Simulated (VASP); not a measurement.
# Co (P6/mmm) in VASP: further runs

The runs below take Co through single point, with BLYP.

All numbers are computed with VASP 6.6.1; they aren't measurements. Logs are shortened: lines on timing, memory, paths and dates and some standing lists are left out, and cuts for length are marked.

**1. The cell of the first run**

The structure is hexagonal, space group P6/mmm (No. 191). The conventional cell has a = 3.964 Å, b = 3.964 Å, c = 2.446 Å, α = 90.00°, β = 90.00°, γ = 120.00°. Within 3.2 Å of Co (site symmetry 6/mmm) lie 14 Co at 2.45 to 2.60 Å. Co (site symmetry -6m2) has 11 Co at 2.29 to 2.60 Å within 3.0 Å.

This isn't the form of Co at room conditions, which is hcp.

**2. Single point, BLYP, collinear spin, ferromagnetic start (11.10 Å³/atom)**

The input, INCAR:

```
PREC = Accurate ; ENCUT = 520
EDIFF = 1E-6 ; ISMEAR = -1
SIGMA = 0.05 ; LREAL = False
LASPH = True ; NELM = 150
ALGO = Normal ; ISIF = 2
LWAVE = False ; LCHARG = True
ISPIN = 2 ; MAGMOM = 1.693 1.739 1.739
LORBIT = 11 ; LMAXMIX = 4
GGA = B5 ; ALDAX = 1.0
AGGAX = 1.0 ; AGGAC = 1.0
ALDAC = 0.0 ; LELF = True
LVHAR = True ; NBANDS = 24
```

The input, KPOINTS:

```
regular mesh
0
Gamma
  12 12 17
```

The input, POSCAR:

```
Co
1.0
    3.9644146890      0.0000000000      0.0000000000
   -1.9822073445      3.4332838318      0.0000000000
    0.0000000000      0.0000000000      2.4461933523
Co
3
Direct
    0.0000000000      0.0000000000      0.0000000000
    0.3333333333      0.6666666667      0.5000000000
    0.6666666667      0.3333333333      0.5000000000
```

Potentials or basis: VASP PAW PBE potentials, release 64 (Co).

Started as:

```bash
$ cat potpaw_PBE.64/Co/POTCAR > POTCAR
$ mpirun -np 1 vasp_std > vasp.out
```

OUTCAR:

```text
PREC = Accurate
   ENCUT = 520
   EDIFF = 1E-6
   ISMEAR = -1
   LREAL = False
   LASPH = True
   NELM = 150
   ISIF = 2
   ISPIN = 2
   LORBIT = 11
   GGA = B5

 ion  position               nearest neighbor table
   1  0.000  0.000  0.000-   2 2.60   3 2.60   2 2.60   3 2.60   2 2.60   2 2.60   3 2.60   3 2.60
                             3 2.60   3 2.60   2 2.60   2 2.60
   2  0.333  0.667  0.500-   3 2.29   3 2.29   3 2.29   1 2.60   1 2.60   1 2.60   1 2.60   1 2.60
                             1 2.60
   3  0.667  0.333  0.500-   2 2.29   2 2.29   2 2.29   1 2.60   1 2.60   1 2.60   1 2.60   1 2.60
                             1 2.60

  LATTYP: Found a hexagonal cell.
 ALAT       =     3.9644146890
 C/A-ratio  =     0.6170377078

  Lattice vectors:

 A1 = (   3.9644146890,   0.0000000000,   0.0000000000)
 A2 = (  -1.9822073445,   3.4332838318,   0.0000000000)
 A3 = (   0.0000000000,   0.0000000000,   2.4461933523)

Analysis of symmetry for initial positions (statically):
=====================================================================
 Subroutine PRICEL returns:
 Original cell was already a primitive cell.

 Routine SETGRP: Setting up the symmetry group for a
 hexagonal supercell.

 Subroutine GETGRP returns: Found 24 space group operations
 (whereof 24 operations were pure point group operations)
 out of a pool of 24 trial point group operations.

The static configuration has the point symmetry D_6h.

Analysis of symmetry for dynamics (positions and initial velocities):
=====================================================================
 Subroutine PRICEL returns:
 Original cell was already a primitive cell.

 Routine SETGRP: Setting up the symmetry group for a
 hexagonal supercell.

 Subroutine GETGRP returns: Found 24 space group operations
 (whereof 24 operations were pure point group operations)
 out of a pool of 24 trial point group operations.

The dynamic configuration has the point symmetry D_6h.

Analysis of structural, dynamic, and magnetic symmetry:
=====================================================================
 Subroutine PRICEL returns:
 Original cell was already a primitive cell.

 Routine SETGRP: Setting up the symmetry group for a
 hexagonal supercell.

 Subroutine GETGRP returns: Found 24 space group operations
 (whereof 24 operations were pure point group operations)
 out of a pool of 24 trial point group operations.

The overall configuration has the point symmetry D_6h.

 Subroutine INISYM returns: Found 24 space group operations
 (whereof 24 operations are pure point group operations),
 and found     1 'primitive' translations

----------------------------------------------------------------------------------------

                                     Primitive cell

  volume of cell :      33.2950

  direct lattice vectors                    reciprocal lattice vectors
     3.964414689  0.000000000  0.000000000     0.252244046  0.145633168  0.000000000
    -1.982207344  3.433283832  0.000000000     0.000000000  0.291266335  0.000000000
     0.000000000  0.000000000  2.446193352     0.000000000  0.000000000  0.408798429

  length of vectors
     3.964414689  3.964414689  2.446193352     0.291266335  0.291266335  0.408798429

  position of ions in fractional coordinates (direct lattice)
     0.000000000  0.000000000  0.000000000
     0.333333333  0.666666667  0.500000000
     0.666666667  0.333333333  0.500000000

  ion indices of the primitive-cell ions
   primitive index   ion index
                 1           1
                 2           2
                 3           3

----------------------------------------------------------------------------------------

 KPOINTS: regular mesh

Automatic generation of k-mesh.
 Grid dimensions read from file:
 generate k-points for:   12   12   17

 Generating k-lattice:

  Cartesian coordinates                     Fractional coordinates (reciprocal lattice)
     0.021020337  0.012136097  0.000000000     0.083333333  0.000000000  0.000000000
     0.000000000  0.024272195  0.000000000     0.000000000  0.083333333  0.000000000
     0.000000000  0.000000000  0.024046966     0.000000000  0.000000000  0.058823529

  Length of vectors
     0.024272195  0.024272195  0.024046966

  Shift w.r.t. Gamma in fractional coordinates (k-lattice)
     0.000000000  0.000000000  0.000000000

 Subroutine IBZKPT returns following result:
 ===========================================

 Found    171 irreducible k-points:

 Following reciprocal coordinates:
            Coordinates               Weight
  0.000000  0.000000  0.000000      1.000000
  0.083333 -0.000000  0.000000      6.000000
  0.166667 -0.000000  0.000000      6.000000
  0.250000  0.000000  0.000000      6.000000
  0.333333 -0.000000  0.000000      6.000000
  0.416667  0.000000  0.000000      6.000000
[... 16 lines left out ...]
  0.250000  0.000000  0.058824     12.000000
  0.333333 -0.000000  0.058824     12.000000
 [... further k-points ...]
   k-points           NKPTS =    171   k-points in BZ     NKDIM =    171   number of bands    NBANDS=     24
   number of dos      NEDOS =    301   number of ions     NIONS =      3
   total plane-waves  NPLWV =  16200
   dimension x,y,z NGX =    30 NGY =   30 NGZ =   18
   dimension x,y,z NGXF=    60 NGYF=   60 NGZF=   36
   ions per type =               3
   NGX,Y,Z   is equivalent  to a cutoff of  12.58, 12.58, 12.23 a.u.
   NGXF,Y,Z  is equivalent  to a cutoff of  25.16, 25.16, 24.47 a.u.
 SYSTEM =  unknown system
   PREC   = accura    normal or accurate (medium, high low for compatibility)
   ISTART =      0    job   : 0-new  1-cont  2-samecut
   ICHARG =      2    charge: 1-file 2-atom 10-const
   ISPIN  =      2    spin polarized calculation?
   LNONCOLLINEAR =      F non collinear calculations
   LSORBIT =      F    spin-orbit coupling
   LASPH  =      T    aspherical Exc in radial PAW
   ENCUT  =  520.0 eV  38.22 Ry    6.18 a.u.   7.37  7.37  4.55*2*pi/ulx,y,z
   NELM   =    150;   NELMIN=  2; NELMDL= -5     # of ELM steps
   EDIFF  = 0.1E-05   stopping-criterion for ELM
   LREAL  =      F    real-space projection
   EDIFFG = 0.1E-04   stopping-criterion for IOM
   NSW    =      0    number of steps for IOM
   IBRION =     -1    ionic relax: 0-MD 1-quasi-New 2-CG
   NFREE  =      0    steps in history (QN), initial steepest desc. (CG)
   ISIF   =      2    stress and relaxation
   ISYM   =      2    0-nonsym 1-usesym 2-fastsym
   POTIM  = 0.5000    time-step for ionic-motion
   TEBEG  =    0.0;   TEEND  =   0.0 temperature during run
   PSTRESS=    0.0 pullay stress
   NELECT =      27.0000    total number of electrons
   NUPDOWN=      -1.0000    fix difference up-down
   EMIN   =  10.00;   EMAX   =-10.00  energy-range for DOS
   EFERMI =   0.00;   METHOD = LEGACY
   ISMEAR =    -1;   SIGMA  =   0.05  broadening in eV -4-tet -1-fermi 0-gaus
   EFERMI_NEDOS =   21; number of points for ismear=-14 and -15
   IALGO  =     38    algorithm
   IMIX   =      4    mixing-type and parameters
     AMIX     =   0.40;   BMIX     =  1.00
     AMIX_MAG =   1.60;   BMIX_MAG =  1.00
  volume/ion in A,a.u.               =      11.10        74.90
  Fermi-wavevector in a.u.,A,eV,Ry     =   1.526639  2.884929 31.710083  2.330625
  Thomas-Fermi vector in A             =   2.634644
   LORBIT       =     11    0 simple, 1 ext, 2 COOP (PROOUT), +10 PAW based schemes
   GGA     = B5    functional components
   LHFCALC =     F    Hartree Fock is set to
   AEXX    =    0.0000 exact exchange contribution
   IVDW    =     0    specifies the selected vdW correction
   LEPSILON=     F    determine dielectric tensor
   LRPA    =     F    only Hartree local field effects (RPA)
 spin polarized calculation
  energy-cutoff  :      520.00
  volume of cell :       33.30
 maximum number of plane-waves:       921
 NGX is ok and might be reduce to    30

 number of electron      27.0000021 magnetization       4.8796230

 Free energy of the ion-electron system (eV)
  ---------------------------------------------------
  ext. energy  EPLUGINS =         0.00000000
  ---------------------------------------------------
  free energy    TOTEN  =       -17.96744428 eV

  energy without entropy =      -17.94905833  energy(sigma->0) =      -17.95825131

 E-fermi :  10.5127     XC(G=0): -12.6638

 val. band max:       10.5068510523   @ k =   0.3333   0.2500   0.3529
 cond. band min:      10.5133169394   @ k =   0.2500   0.1667   0.1765
 fundamental gap:      0.0064658871
 Fermi energy:        10.5126838734

 spin component 1

 k-point     1 :       0.0000    0.0000    0.0000
  band No.  band energies     occupation
      1       1.7924      1.00000
      2       5.9049      1.00000
      3       7.1567      1.00000
      4       7.1567      1.00000
      5       7.2023      1.00000
      6       7.2023      1.00000
[... 16 lines left out ...]
     23      26.3694      0.00000
     24      33.0774      0.00000
[... 598 lines left out ...]
      2       5.6946      1.00000
      3       6.1450      1.00000
      4       6.6690      1.00000
      5       6.8399      1.00000
      6       7.3630      1.00000
[... 16 lines left out ...]
     23      27.4771      0.00000
     24      30.3251      0.00000

 [... further k-points ...]

 spin component 2

 k-point     1 :       0.0000    0.0000    0.0000
  band No.  band energies     occupation
      1       1.8450      1.00000
      2       7.0448      1.00000
      3       8.2917      1.00000
      4       8.2917      1.00000
      5       8.3238      1.00000
      6       8.3238      1.00000
[... 16 lines left out ...]
     23      26.5767      0.00000
     24      33.4560      0.00000
[... 598 lines left out ...]
      2       6.5580      1.00000
      3       6.8311      1.00000
      4       7.8933      1.00000
      5       8.1550      1.00000
      6       8.6875      1.00000
[... 16 lines left out ...]
     23      27.8080      0.00000
     24      30.5027      0.00000

 [... further k-points ...]
[... 5 lines left out ...]
  --------------------------------------------------------------------------------------
  -------------------------------------------------------------------------------------
  Total        1.6323270      1.6323270      1.6100085      0.0000000      0.0000000     -0.0000000
  in kB       78.5485513     78.5485513     77.4745699      0.0000000      0.0000000     -0.0000000
  external PRESSURE =      78.1905575 kB  Pullay stress =       0.0000000 kB

 VOLUME and BASIS-vectors are now :
 -----------------------------------------------------------------------------
  energy-cutoff  :      520.00
  volume of cell :       33.30
      direct lattice vectors                 reciprocal lattice vectors
     3.964414689  0.000000000  0.000000000     0.252244046  0.145633168  0.000000000
    -1.982207344  3.433283832  0.000000000     0.000000000  0.291266335  0.000000000
     0.000000000  0.000000000  2.446193352     0.000000000  0.000000000  0.408798429

 POSITION                                       TOTAL-FORCE (eV/Angst)
 -----------------------------------------------------------------------------------
      0.00000      0.00000      0.00000        -0.000000      0.000000      0.000000
     -0.00000      2.28886      1.22310        -0.000000      0.000000     -0.000000
      1.98221      1.14443      1.22310         0.000000     -0.000000      0.000000
 -----------------------------------------------------------------------------------
    total drift:                               -0.000000      0.000000      0.000000

  FREE ENERGIE OF THE ION-ELECTRON SYSTEM (eV)
  ---------------------------------------------------
  free  energy   TOTEN  =       -17.9674442805 eV

  energy  without entropy=      -17.9490583299  energy(sigma->0) =      -17.95825131

 total charge

# of ion       s       p       d       tot
------------------------------------------
    1        0.458   0.466   7.296   8.220
    2        0.492   0.497   7.320   8.309
    3        0.492   0.497   7.320   8.309
--------------------------------------------------
tot          1.442   1.460  21.935  24.837

 magnetization (x)

# of ion       s       p       d       tot
------------------------------------------
    1       -0.008  -0.047   1.661   1.606
    2       -0.010  -0.042   1.712   1.660
    3       -0.010  -0.042   1.712   1.660
--------------------------------------------------
tot         -0.029  -0.130   5.085   4.926
```

Wall time 2.3 min (1 thread of Intel Xeon 6975P-C (Granite Rapids), shared host); peak memory 0.29 GiB.

Results:

| Item | Value |
| --- | --- |
| Free energy | -17.9674 eV |
| Pressure | 7.8 GPa |
| Net moment | 4.88 μB per cell |
| Site moments | Co +1.61, +1.66 (each value once) μB |
| Valence electrons inside the program's atomic spheres | Co 8.22, 8.31 (each value once) |

Caveat: the cell stands under pressure; the PAW data sets were made with another functional, which shifts forces and pressure a little.

**3. Single point, BLYP, collinear spin, ferromagnetic start**

This run uses another cell than the first one, of 11.56 Å³/atom.

The input, INCAR:

```
SYSTEM = Co
AGGAC    = 1.0          
AGGAX    = 1.0          
ALDAC    = 0.0          
ALDAX    = 1.0          
ALGO     = Normal         ! electronic algorithm
EDIFF    = 1E-7           ! SCF threshold, eV
ENCUT    = 520            ! plane-wave cutoff, eV
GGA      = B5             ! functional
ISIF     = 2              ! what is computed and relaxed
ISMEAR   = -1             ! smearing method
ISPIN    = 2              ! spin polarisation
LASPH    = .TRUE.         ! aspherical terms in the spheres
LCHARG   = .FALSE.        ! write CHGCAR
LMAXMIX  = 4              ! l up to which the mixer works
LORBIT   = 11             ! projections on sites
LREAL    = .FALSE.        ! projectors in reciprocal space
LWAVE    = .FALSE.        ! write WAVECAR
MAGMOM   = 1.69 1.746 1.746 ! initial moments
NBANDS   = 24             ! bands
NELM     = 150            ! most SCF steps
PREC     = Accurate       ! precision mode
SIGMA    = 0.05           ! smearing width, eV
```

The input, KPOINTS:

```
k-points
0
G
  12 12 17
  0 0 0
```

The input, POSCAR:

```
Co
1.0
    4.0187284888      0.0000000000      0.0000000000
   -2.0093642444      3.4803209622      0.0000000000
    0.0000000000      0.0000000000      2.4797070148
Co
3
Direct
    0.0000000000      0.0000000000      0.0000000000
    0.3333333333      0.6666666667      0.5000000000
    0.6666666667      0.3333333333      0.5000000000
```

Potentials or basis: VASP PAW PBE potentials, release 64 (Co).

Started as:

```bash
$ cat potpaw_PBE.64/Co/POTCAR > POTCAR
$ mpirun -np 1 vasp_std > vasp.out
```

OUTCAR:

```text
SYSTEM = Co
   EDIFF = 1E-7
   ENCUT = 520
   GGA = B5
   ISIF = 2
   ISMEAR = -1
   ISPIN = 2
   LASPH = .TRUE.
   LORBIT = 11
   LREAL = .FALSE.
   NELM = 150
   PREC = Accurate

 ion  position               nearest neighbor table
   1  0.000  0.000  0.000-   2 2.63   3 2.63   2 2.63   3 2.63   2 2.63   2 2.63   3 2.63   3 2.63
                             3 2.63   3 2.63   2 2.63   2 2.63
   2  0.333  0.667  0.500-   3 2.32   3 2.32   3 2.32   1 2.63   1 2.63   1 2.63   1 2.63   1 2.63
                             1 2.63
   3  0.667  0.333  0.500-   2 2.32   2 2.32   2 2.32   1 2.63   1 2.63   1 2.63   1 2.63   1 2.63
                             1 2.63

  LATTYP: Found a hexagonal cell.
 ALAT       =     4.0187284888
 C/A-ratio  =     0.6170377078

[... 1521 lines left out ...]
      direct lattice vectors                 reciprocal lattice vectors
     4.018728489  0.000000000  0.000000000     0.248834924  0.143664911  0.000000000
    -2.009364244  3.480320962  0.000000000     0.000000000  0.287329821  0.000000000
     0.000000000  0.000000000  2.479707015     0.000000000  0.000000000  0.403273449

 POSITION                                       TOTAL-FORCE (eV/Angst)
 -----------------------------------------------------------------------------------
      0.00000      0.00000      0.00000         0.000000      0.000000      0.000000
     -0.00000      2.32021      1.23985        -0.000000     -0.000000      0.000000
      2.00936      1.16011      1.23985         0.000000      0.000000      0.000000
 -----------------------------------------------------------------------------------
    total drift:                               -0.000000      0.000000      0.000000

  FREE ENERGIE OF THE ION-ELECTRON SYSTEM (eV)
  ---------------------------------------------------
  free  energy   TOTEN  =       -17.9991871761 eV

  energy  without entropy=      -17.9809328591  energy(sigma->0) =      -17.99006002

 total charge

# of ion       s       p       d       tot
------------------------------------------
    1        0.442   0.435   7.273   8.150
    2        0.477   0.465   7.295   8.236
    3        0.477   0.465   7.295   8.236
--------------------------------------------------
tot          1.396   1.365  21.863  24.623

 magnetization (x)

# of ion       s       p       d       tot
------------------------------------------
    1       -0.008  -0.046   1.693   1.640
    2       -0.010  -0.042   1.739   1.687
    3       -0.010  -0.042   1.739   1.687
--------------------------------------------------
tot         -0.028  -0.129   5.172   5.015
```

OSZICAR:

```text
N       E                     dE             d eps       ncg     rms          rms(c)
DAV:   1     0.159385352456E+03    0.15939E+03   -0.11431E+04 16784   0.145E+03
DAV:   2    -0.128417689153E+02   -0.17223E+03   -0.16031E+03 16560   0.274E+02
DAV:   3    -0.204501629334E+02   -0.76084E+01   -0.73423E+01 18944   0.796E+01
DAV:   4    -0.205847307051E+02   -0.13457E+00   -0.13448E+00 23272   0.873E+00
[... 10 lines left out ...]
DAV:  15    -0.179991850033E+02   -0.61132E-04   -0.16495E-04 25120   0.197E-01    0.117E-02
DAV:  16    -0.179991875228E+02   -0.25194E-05   -0.20885E-05 20200   0.380E-02    0.106E-02
DAV:  17    -0.179991870860E+02    0.43679E-06   -0.65606E-07 18968   0.128E-02    0.690E-03
DAV:  18    -0.179991871683E+02   -0.82360E-07   -0.10042E-06 14416   0.158E-02    0.105E-03
DAV:  19    -0.179991871761E+02   -0.78144E-08   -0.11693E-07  9864   0.241E-03
   1 F= -.17999187E+02 E0= -.17990060E+02  d E =-.182543E-01  mag=     4.9494
```

stdout:

```text
POSCAR found type information on POSCAR Co
 POSCAR found :  1 types and       3 ions
 scaLAPACK will be used
 -----------------------------------------------------------------------------
|                                                                             |
|                                                                             |
|     You enforced a specific xc type in the INCAR file but a different       |
|     I HOPE YOU KNOW WHAT YOU ARE DOING!                                     |
|                                                                             |
 -----------------------------------------------------------------------------

 LDA part: xc-table for (Slater(with rela. corr.)+VWN5), standard interpolation
 POSCAR, INCAR and KPOINTS ok, starting setup
 FFT: planning ... GRIDC
 FFT: planning ... GRID_SOFT
 FFT: planning ... GRID
 WAVECAR not read
 entering main loop
```

Run time: 2.6 min. Hardware: 1 thread of Intel Xeon 6975P-C (Granite Rapids), shared host; peak memory 0.3 GiB.

What came out:

* Free energy: -17.9992 eV
* Pressure: -0.2 GPa
* Net moment: 4.95 μB per cell
* Site moments: Co +1.64, +1.69 (each value once) μB
* Valence electrons inside the program's atomic spheres: Co 8.15, 8.24 (each value once)

Levels at points of the mesh, in eV from the Fermi level:
Spin up:
```tsv
k point	band 14	band 15	band 16	band 17	band 18	band 19
(0.00, 0.00, 0.00)	-1.87	-0.79	-0.79	6.25	6.25	6.27
(0.50, 0.00, 0.00)	-1.11	-1.00	-0.73	-0.64	0.46	6.34
```
Spin down:
```
           k point  band 8  band 9  band 10  band 11  band 12  band 13  band 14  band 15
(0.00, 0.00, 0.00)   -1.18   -0.67    -0.67    -0.13    -0.13    -0.12    -0.12     1.20
(0.50, 0.00, 0.00)   -1.19   -0.75    -0.02    -0.02     0.46     0.53     0.83     0.84
```

Caveat: the PAW data sets were made with another functional, which shifts forces and pressure a little.

(Continued in part 2 of 2.)
